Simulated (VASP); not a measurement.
# Ag: single point with r2SCAN

Ag:

```
Ag
1.0
     0.00000    1.98181    1.98181
     1.98181    0.00000    1.98181
     1.98181    1.98181    0.00000
Ag
1
Direct
  0.00000 0.00000 0.00000
```

This cell differs from its parent crystal: strain -0.030 along x and y, -0.030 along z.

```
Program             : VASP 6.6.1
Task                : single point
Functional          : r2SCAN
Potentials or basis : VASP PAW PBE potentials, release 64 (Ag)
Cutoff              : 520 eV
k mesh              : 20 × 20 × 20
Occupations         : gaussian, width 0.15 eV
Spin                : no spin polarisation
```

| Quantity | Value |
| --- | --- |
| Pressure | 15.0 GPa |
| Band gap on the k mesh | zero (an odd number of electrons rules out a gap without spin polarisation) |

Levels at points of the mesh, in eV from the Fermi level:
| k point | band 2 | band 3 | band 4 | band 5 | band 6 | band 7 | band 8 | band 9 | band 10 | band 11 |
| --- | --- | --- | --- | --- | --- | --- | --- | --- | --- | --- |
| (0.00, 0.00, 0.00) | -5.52 | -5.52 | -5.52 | -4.29 | -4.29 | 16.83 | 21.13 | 21.13 | 21.13 | 26.32 |
| (0.50, 0.00, 0.00) | -5.56 | -5.56 | -3.34 | -3.34 | -0.62 | 4.25 | 16.08 | 19.61 | 19.61 | 25.01 |
| (0.50, 0.50, 0.00) | -7.32 | -3.38 | -3.08 | -3.08 | 1.62 | 7.73 | 11.63 | 11.63 | 18.84 | 19.13 |

It took 3.1 min on 1 thread of Intel(R) Xeon(R) Platinum 8259CL CPU @ 2.50GHz (Skylake/Cascade Lake), with other jobs on the host, peak memory 0.18 GiB.

Caveat: the cell differs from its parent crystal (strain -0.030 along x and y, -0.030 along z); the cell stands under pressure; the PAW data sets were made with another functional, which shifts forces and pressure a little.
